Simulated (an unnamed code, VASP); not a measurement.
Two plane-wave programs on HPb8

```
CELL_PARAMETERS angstrom
6.24443 -3.47529 -0.80225
6.24443 3.47529 -0.80225
-2.97830 0.00000 6.28018
ATOMIC_POSITIONS crystal
Pb 0.49999 0.49999 0.24994
Pb 0.49999 0.99999 0.24994
Pb 0.99999 0.49999 0.24994
Pb 0.99999 0.99999 0.24994
Pb 0.00001 0.00001 0.75006
Pb 0.00001 0.50001 0.75006
Pb 0.50001 0.00001 0.75006
Pb 0.50001 0.50001 0.75006
H 0.12500 0.12500 0.62500
```

Alike in both runs: task single point; functional PBE; k mesh 4 × 4 × 4; occupations gaussian, width 0.1 eV; no spin polarisation.

|  | VASP | unnamed code |
| --- | --- | --- |
| version | VASP 6.6.1 | unnamed code |
| potentials or method | VASP PAW PBE potentials, release 64 (Pb_d, H) | scalar-relativistic, plane waves, PAW |
| plane-wave cutoff (eV) | 520 | 420 |
| valence electrons in the cell | 113 | 113 |

|  | VASP | unnamed code | unnamed code less VASP |
| --- | --- | --- | --- |
| gap on the k mesh at the Fermi level (eV) | none | none | - |
| pressure (GPa) | 1.6 | 1.7 | +0.07 |
| traceless stress, the component that is largest in VASP (GPa) | -0.47 | -0.48 | -0.004 |
| rms of the force components (eV/Å) | 0.177 | 0.178 | +0.0001 |

Atom by atom the forces differ by 0.000 eV/Å (rms over components). A gap of «none» marks a metal or a gap that the smearing closes.

Neither program's run includes spin-orbit coupling.

Time and hardware:

|  | VASP | unnamed code |
| --- | --- | --- |
| wall time | not given | 16 s |
| run on | 1 core | 2 threads |
| processor | Intel Xeon 6975P-C (Granite Rapids) | Arm Neoverse V1 |
| launch command | `mpirun -np 1 vasp_std > vasp.out` | `dft run input.yaml --threads 2 --pin off --max-ram 5120MiB --backend cpu --events-out ev --progress --plain --runs-dir out` |

Each time is that of a single run on a host shared with other jobs, which can slow it. A time includes anything else that the run computed. The unnamed code was a development build.
